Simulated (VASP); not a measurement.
# PdPt3Se8 (P-3m1) in VASP: single point with PBE

Aim: the single point of PdPt3Se8 with PBE.

Everything below comes from runs of VASP 6.6.1. Logs are shortened: lines on timing, memory, paths and dates and some standing lists are left out, and cuts for length are marked.

## Step 1: The cell of the first run

The structure is trigonal, space group P-3m1 (No. 164). The conventional cell has a = 3.752 Å, b = 3.752 Å, c = 25.001 Å, α = 90.00°, β = 90.00°, γ = 120.00°. Within 3.3 Å of Pd (site symmetry -3m) lie 6 Se at 2.53 Å. Pt (site symmetry 3m) has 6 Se at 2.53 Å within 3.3 Å. Pt (site symmetry -3m) has 6 Se at 2.53 Å within 3.3 Å. Within 3.4 Å of Se (site symmetry 3m) lie 3 Pd at 2.53 Å and 3 Se at 3.39 Å. Se (site symmetry 3m) has 3 Pt at 2.53 Å and 3 Se at 3.39 Å within 3.4 Å. Se (site symmetry 3m) has 3 Pt at 2.53 Å and 3 Se at 3.39 Å within 3.4 Å. Within 3.4 Å of Se (site symmetry 3m) lie 3 Pt at 2.53 Å and 3 Se at 3.39 Å.

## Step 2: Single point, PBE

File INCAR:

```
SYSTEM = PdPt3Se8
ALGO = Normal
EDIFF = 1E-6
ENCUT = 500
GGA = PE
GGA_COMPAT = .FALSE.
ISIF = 2
ISMEAR = 0
LASPH = .TRUE.
LCHARG = .TRUE.
LELF = .TRUE.
LREAL = .FALSE.
LVHAR = .TRUE.
LWAVE = .FALSE.
NBANDS = 56
NELM = 120
PREC = Accurate
SIGMA = 0.1
```

File KPOINTS:

```
k-points
0
G
  6 6 1
  0 0 0
```

File POSCAR:

```
PdPt3Se8
1.0
    3.7515632375      0.0000000000      0.0000000000
   -1.8757816187      3.2489490676      0.0000000000
    0.0000000000      0.0000000000     25.0014483000
Pd Pt Se
1 3 8
Direct
    0.0000000000      0.0000000000      0.0000000000
    0.0000000000      0.0000000000      0.2446150000
    0.0000000000      0.0000000000      0.5000000000
    0.0000000000      0.0000000000      0.7553850000
    0.3333333333      0.6666666667      0.0520910000
    0.3333333333      0.6666666667      0.2969270000
    0.3333333333      0.6666666667      0.5522660000
    0.3333333333      0.6666666667      0.8076300000
    0.6666666667      0.3333333333      0.1923700000
    0.6666666667      0.3333333333      0.4477340000
    0.6666666667      0.3333333333      0.7030730000
    0.6666666667      0.3333333333      0.9479090000
```

Potentials or basis: VASP PAW PBE potentials, release 64 (Pd, Pt, Se).

The run is started by

```sh
$ cat potpaw_PBE.64/Pd/POTCAR potpaw_PBE.64/Pt/POTCAR potpaw_PBE.64/Se/POTCAR > POTCAR
$ mpirun -np 1 vasp_std > vasp.out
```

OUTCAR:

```text
SYSTEM = PdPt3Se8
   EDIFF = 1E-6
   ENCUT = 500
   GGA = PE
   ISIF = 2
   ISMEAR = 0
   LASPH = .TRUE.
   LREAL = .FALSE.
   NELM = 120
   PREC = Accurate

 ion  position               nearest neighbor table
   1  0.000  0.000  0.000-   5 2.53  12 2.53   5 2.53  12 2.53  12 2.53   5 2.53
   2  0.000  0.000  0.245-   9 2.53   9 2.53   9 2.53   6 2.53   6 2.53   6 2.53
   3  0.000  0.000  0.500-   7 2.53  10 2.53   7 2.53  10 2.53  10 2.53   7 2.53
   4  0.000  0.000  0.755-   8 2.53   8 2.53   8 2.53  11 2.53  11 2.53  11 2.53
   5  0.333  0.667  0.052-   1 2.53   1 2.53   1 2.53
   6  0.333  0.667  0.297-   2 2.53   2 2.53   2 2.53
   7  0.333  0.667  0.552-   3 2.53   3 2.53   3 2.53
   8  0.333  0.667  0.808-   4 2.53   4 2.53   4 2.53
   9  0.667  0.333  0.192-   2 2.53   2 2.53   2 2.53
  10  0.667  0.333  0.448-   3 2.53   3 2.53   3 2.53
  11  0.667  0.333  0.703-   4 2.53   4 2.53   4 2.53
  12  0.667  0.333  0.948-   1 2.53   1 2.53   1 2.53

  LATTYP: Found a hexagonal cell.
 ALAT       =     3.7515632375
 C/A-ratio  =     6.6642747882

  Lattice vectors:

 A1 = (   3.7515632375,   0.0000000000,   0.0000000000)
 A2 = (  -1.8757816187,   3.2489490676,   0.0000000000)
 A3 = (   0.0000000000,   0.0000000000,  25.0014483000)

Analysis of symmetry for initial positions (statically):
=====================================================================
 Subroutine PRICEL returns:
 Original cell was already a primitive cell.

 Routine SETGRP: Setting up the symmetry group for a
 hexagonal supercell.

 Subroutine GETGRP returns: Found 12 space group operations
 (whereof 12 operations were pure point group operations)
 out of a pool of 24 trial point group operations.

The static configuration has the point symmetry D_3d.

Analysis of symmetry for dynamics (positions and initial velocities):
=====================================================================
 Subroutine PRICEL returns:
 Original cell was already a primitive cell.

 Routine SETGRP: Setting up the symmetry group for a
 hexagonal supercell.

 Subroutine GETGRP returns: Found 12 space group operations
 (whereof 12 operations were pure point group operations)
 out of a pool of 24 trial point group operations.
[... 109 lines left out ...]
   ISIF   =      2    stress and relaxation
   ISYM   =      2    0-nonsym 1-usesym 2-fastsym
   POTIM  = 0.5000    time-step for ionic-motion
   TEBEG  =    0.0;   TEEND  =   0.0 temperature during run
   PSTRESS=    0.0 pullay stress
   NELECT =      88.0000    total number of electrons
   NUPDOWN=      -1.0000    fix difference up-down
   EMIN   =  10.00;   EMAX   =-10.00  energy-range for DOS
   EFERMI =   0.00;   METHOD = LEGACY
   ISMEAR =     0;   SIGMA  =   0.10  broadening in eV -4-tet -1-fermi 0-gaus
   EFERMI_NEDOS =   21; number of points for ismear=-14 and -15
   IALGO  =     38    algorithm
   IMIX   =      4    mixing-type and parameters
     AMIX     =   0.40;   BMIX     =  1.00
     AMIX_MAG =   1.60;   BMIX_MAG =  1.00
  volume/ion in A,a.u.               =      25.39       171.37
  Fermi-wavevector in a.u.,A,eV,Ry     =   1.082087  2.044848 15.931236  1.170913
  Thomas-Fermi vector in A             =   2.218120
   LORBIT       =      0    0 simple, 1 ext, 2 COOP (PROOUT), +10 PAW based schemes
   GGA     = PE    functional components
   LHFCALC =     F    Hartree Fock is set to
   AEXX    =    0.0000 exact exchange contribution
   IVDW    =     0    specifies the selected vdW correction
   LEPSILON=     F    determine dielectric tensor
   LRPA    =     F    only Hartree local field effects (RPA)
 non-spin polarized calculation
 Gauss-broadening in eV      SIGMA  =   0.10
  energy-cutoff  :      500.00
  volume of cell :      304.73
 maximum number of plane-waves:      7782
 NGX is ok and might be reduce to    28
   NGX = 13   NGY = 13   NGZ = 91

 number of electron      87.9999995 magnetization

 Free energy of the ion-electron system (eV)
  ---------------------------------------------------
  ext. energy  EPLUGINS =         0.00000000
  ---------------------------------------------------
  free energy    TOTEN  =       -55.89240712 eV

  energy without entropy =      -55.89240710  energy(sigma->0) =      -55.89240711

 E-fermi :   3.8833     XC(G=0):  -9.2234

 val. band max:        3.5091228661   @ k =   0.1667  -0.0000   0.0000
 cond. band min:       4.2576308397   @ k =   0.3333   0.0000   0.0000
 fundamental gap:      0.7485079736
 Fermi energy:         3.8833156370

 k-point     1 :       0.0000    0.0000    0.0000
  band No.  band energies     occupation
      1     -10.8845      2.00000
      2     -10.8667      2.00000
      3     -10.8458      2.00000
      4     -10.3832      2.00000
      5      -9.1501      2.00000
      6      -9.0989      2.00000
[... 402 lines left out ...]
     55       9.3079      0.00000
     56      10.2862      0.00000

------------------------ aborting loop because EDIFF is reached ----------------------------------------

  FORCE on cell =-STRESS in cart. coord.  units (eV):
  Direction    XX          YY          ZZ          XY          YZ          ZX
  --------------------------------------------------------------------------------------
  -------------------------------------------------------------------------------------
  Total        0.0228195      0.0228195     -0.0933737      0.0000000     -0.0000000     -0.0000000
  in kB        0.1199767      0.1199767     -0.4909247      0.0000000     -0.0000000     -0.0000000
  external PRESSURE =      -0.0836571 kB  Pullay stress =       0.0000000 kB

 VOLUME and BASIS-vectors are now :
 -----------------------------------------------------------------------------
  energy-cutoff  :      500.00
  volume of cell :      304.73
      direct lattice vectors                 reciprocal lattice vectors
     3.751563238  0.000000000  0.000000000     0.266555549  0.153895918  0.000000000
    -1.875781619  3.248949068  0.000000000     0.000000000  0.307791836  0.000000000
     0.000000000  0.000000000 25.001448300     0.000000000  0.000000000  0.039997683

 POSITION                                       TOTAL-FORCE (eV/Angst)
 -----------------------------------------------------------------------------------
      0.00000      0.00000      0.00000         0.000000      0.000000     -0.000000
      0.00000      0.00000      6.11573         0.000000      0.000000     -0.002762
      0.00000      0.00000     12.50072         0.000000      0.000000     -0.000000
      0.00000      0.00000     18.88572         0.000000     -0.000000      0.002762
     -0.00000      2.16597      1.30235         0.000000      0.000000     -0.006049
     -0.00000      2.16597      7.42361        -0.000000      0.000000     -0.009349
     -0.00000      2.16597     13.80745         0.000000      0.000000     -0.011677
     -0.00000      2.16597     20.19192         0.000000      0.000000     -0.008267
      1.87578      1.08298      4.80953        -0.000000      0.000000      0.008267
      1.87578      1.08298     11.19400        -0.000000     -0.000000      0.011677
      1.87578      1.08298     17.57784         0.000000      0.000000      0.009349
      1.87578      1.08298     23.69910        -0.000000     -0.000000      0.006049
 -----------------------------------------------------------------------------------
    total drift:                               -0.000000     -0.000000      0.000000

  FREE ENERGIE OF THE ION-ELECTRON SYSTEM (eV)
  ---------------------------------------------------
  free  energy   TOTEN  =       -55.8924071177 eV

  energy  without entropy=      -55.8924071020  energy(sigma->0) =      -55.89240711
```

Wall time 3.1 min (1 thread of Oxide Virtual Turin-like, shared host); peak memory 0.4 GiB.

What came out:

```
Free energy            : -55.8924 eV
Pressure               : 0.0 GPa
Largest force          : 0.012 eV/Å
Band gap on the k mesh : 0.75 eV (least direct gap 0.86 eV)
```

Forces on the atoms (eV/Å):
```
Pd   0.000  0.000  0.000
Pt   0.000  0.000 -0.003
Pt   0.000  0.000  0.000
Pt   0.000  0.000  0.003
Se   0.000  0.000 -0.006
Se   0.000  0.000 -0.009
Se   0.000  0.000 -0.012
Se   0.000  0.000 -0.008
Se   0.000  0.000  0.008
Se   0.000  0.000  0.012
Se   0.000  0.000  0.009
Se   0.000  0.000  0.006
```

Caveat: spin-orbit coupling is left out, which moves the levels of the heavy elements; this functional lacks dispersion, which binds layers or chains, so the pressure and a relaxed spacing across them are unreliable. A k mesh can miss the band edges.
